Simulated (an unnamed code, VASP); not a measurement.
# TaV: VASP beside the unnamed code

```
Ta V
1.0
     1.44005   -2.06841    0.00000
     1.44005    2.06841    0.00000
     0.00000    0.00000    3.89108
Ta V
1 1
Direct
  0.00000 0.00000 0.00000
  0.50000 0.50000 0.50000
```

Change from the starting cell: volume scaled by 0.72, LAPW.

Alike in both runs: task single point; functional PBE; k mesh 12 × 12 × 8; occupations fermi-dirac, width 0.08 eV; collinear spin.

```csv
,VASP,unnamed code
version,VASP 6.6.1,unnamed code
potentials or method,"VASP PAW PBE potentials, release 64 (Ta_pv, V_sv), cutoff 500 eV","all-electron LAPW, scalar-relativistic"
```

VASP gave:

- pressure (GPa): 110.5
- traceless stress, the component that is largest in VASP (GPa): -2.63
- net moment per atom (μB): 0.00

Estimate the unnamed code's values.

pressure (GPa): 108.1; traceless stress, the component that is largest in VASP (GPa): -2.45; net moment per atom (μB): 0.00.

Both programs put the cell under a high pressure, so it lies far from rest at this level. The unnamed code ran all-electron here, and VASP with PAW potentials. The unnamed code's warnings: seeded moment not kept.

Neither program's run includes spin-orbit coupling. Noted on VASP's run: the cell as given lies far from equilibrium.

Time and hardware:

|  | VASP | unnamed code |
| --- | --- | --- |
| wall time | not given | 267 s |
| run on | 1 core | 1 thread |
| processor | Intel Xeon 8259CL | Arm Neoverse V1 |
| launch command | `mpirun -np 1 vasp_std > vasp.out` | `dft run input.yaml --threads 1 --pin off --max-ram 3072MiB --backend cpu --events-out ev --progress --plain --runs-dir out` |

Each time is that of a single run on a shared host, so it is rough. A time includes anything else that the run computed. The unnamed code was a development build. These times show the scale of the cost.
